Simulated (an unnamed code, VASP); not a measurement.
**Cd2SnO3 in VASP and in the unnamed code**

```
CELL_PARAMETERS angstrom
2.45455 -5.35736 0.00000
2.45455 5.35736 0.00000
0.00000 0.00000 3.66261
ATOMIC_POSITIONS crystal
Cd 0.64872 0.35128 0.50000
Cd 0.35128 0.64872 0.50000
Sn 0.00000 0.00000 0.00000
O 0.14600 0.85400 0.50000
O 0.85400 0.14600 0.50000
O 0.50000 0.50000 0.00000
```

Change from the starting cell: species swapped into the Li2CeO3 type (Cmmm, No. 65).

Alike in both runs: task relaxation of cell and atoms; functional PBE; k mesh 4 × 4 × 6; occupations gaussian, width 0.1 eV; no spin polarisation.

|  | VASP | unnamed code |
| --- | --- | --- |
| version | VASP 6.6.1 | unnamed code |
| potentials or method | VASP PAW PBE potentials, release 64 (Cd, Sn_d, O) | scalar-relativistic, plane waves, PAW |
| plane-wave cutoff (eV) | 600 | 420 |
| valence electrons in the cell | 56 | 72 |

```csv
,VASP,unnamed code,unnamed code less VASP
"gap on the k mesh at the Fermi level, each at its own relaxed structure (eV)",none,none,-
relaxed volume (Å³/atom),16.07,16.03,-0.049
relaxed length of the cell vector where the two differ most in proportion (Å),5.932,5.904,-0.0283
```

A gap of «none» marks a metal or a gap that the smearing closes. VASP's potentials hold 56 valence electrons a cell and the unnamed code's 72, so a difference there can come from the potentials and not from the codes.

How long it took:

|  | VASP | unnamed code |
| --- | --- | --- |
| wall time | not given | 20 s |
| run on | 1 core | 1 thread |
| processor | virtual AMD Turin | Intel Xeon at 2.7 GHz |
| launch command | `mpirun -np 1 vasp_std > vasp.out` | `dft run input.yaml --threads 1 --pin off --max-ram 2560MiB --backend cpu --events-out ev --progress --plain --runs-dir out` |

Each run was timed once on a host shared with other jobs, which can slow it. The unnamed code's time covers its whole relaxation, of 3 steps. The unnamed code was a development build.
